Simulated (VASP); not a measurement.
Sb, 1 atom in the cell. It takes space group Fm-3m (No. 225, cubic). Conventional cell: a = 4.791 Å, b = 4.791 Å, c = 4.791 Å, α = 90.00°, β = 90.00°, γ = 90.00°. Within 4.5 Å of Sb (site symmetry m-3m) lie 12 Sb at 3.39 Å. This isn't the form of Sb at room conditions, which is rhombohedral.

* Program: VASP 6.6.1
* Task: single point
* Functional: PBE
* Potentials or basis: VASP PAW PBE potentials, release 64 (Sb)
* Cutoff: 520 eV
* k mesh: 39 × 39 × 39
* Occupations: fermi-dirac, width 0.0612256 eV
* Spin: no spin polarisation
* Dipole correction: no
* Further INCAR settings: ALGO = Normal; EDIFF = 1e-07; NBANDS = 8

Potentials or basis: VASP PAW PBE potentials, release 64 (Sb).

Launch:

```bash
$ cat potpaw_PBE.64/Sb/POTCAR > POTCAR
$ mpirun -np 1 vasp_std > vasp.out
```

Hardware: 1 thread of Intel(R) Xeon(R) 6975P-C (Granite Rapids), on a shared host.

Task: How long does it take, and how much memory?

Result: Wall time 2.4 min on 1 thread of Intel(R) Xeon(R) 6975P-C (Granite Rapids), with other jobs on the host, peak memory 0.42 GiB. Counts: scf iterations 12, k points 1540.
